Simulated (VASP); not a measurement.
Wanted: the native input for a VASP 6.6.1 run.

```
Task                   : single point
Functional             : PBE
Potentials or basis    : VASP PAW PBE potentials, release 64 (Cd, O)
Cutoff                 : 520 eV
k mesh                 : 14 × 14 × 14
Occupations            : gaussian, width 0.1 eV
Spin                   : no spin polarisation
Dipole correction      : no
Further INCAR settings : ALGO = Normal; EDIFF = 1e-07; NBANDS = 19
```

The structure of CdO2 lies in POSCAR:

```
CdO2
1.0
    0.0000000000      2.6804768042      2.6804768042
    2.6804768042      0.0000000000      2.6804768042
    2.6804768042      2.6804768042      0.0000000000
Cd O
1 2
Direct
    0.0000000000      0.0000000000      0.0000000000
    0.2500000000      0.2500000000      0.2500000000
    0.7500000000      0.7500000000      0.7500000000
```

These files were run (other wordings do the same):

INCAR

```
PREC = Accurate ; ENCUT = 520
EDIFF = 1E-7 ; ISMEAR = 0
SIGMA = 0.1 ; LREAL = False
LASPH = True ; NELM = 100
ALGO = Normal ; ISIF = 2
LWAVE = False ; LCHARG = False
GGA = PE ; NBANDS = 19
```

KPOINTS

```
regular mesh
0
Gamma
  14 14 14
```

Potentials or basis: VASP PAW PBE potentials, release 64 (Cd, O).

Command:

```console
$ cat potpaw_PBE.64/Cd/POTCAR potpaw_PBE.64/O/POTCAR > POTCAR
$ mpirun -np 1 vasp_std > vasp.out
```

Results of the run:

| Quantity | Value |
| --- | --- |
| Pressure | 1.3 GPa |
| Band gap on the k mesh | zero (bands 12 and 13 overlap by 0.98 eV) |

Run time: 45 s on 1 thread of AMD EPYC 9R45 (Zen 5), on a shared host, peak memory 0.17 GiB.
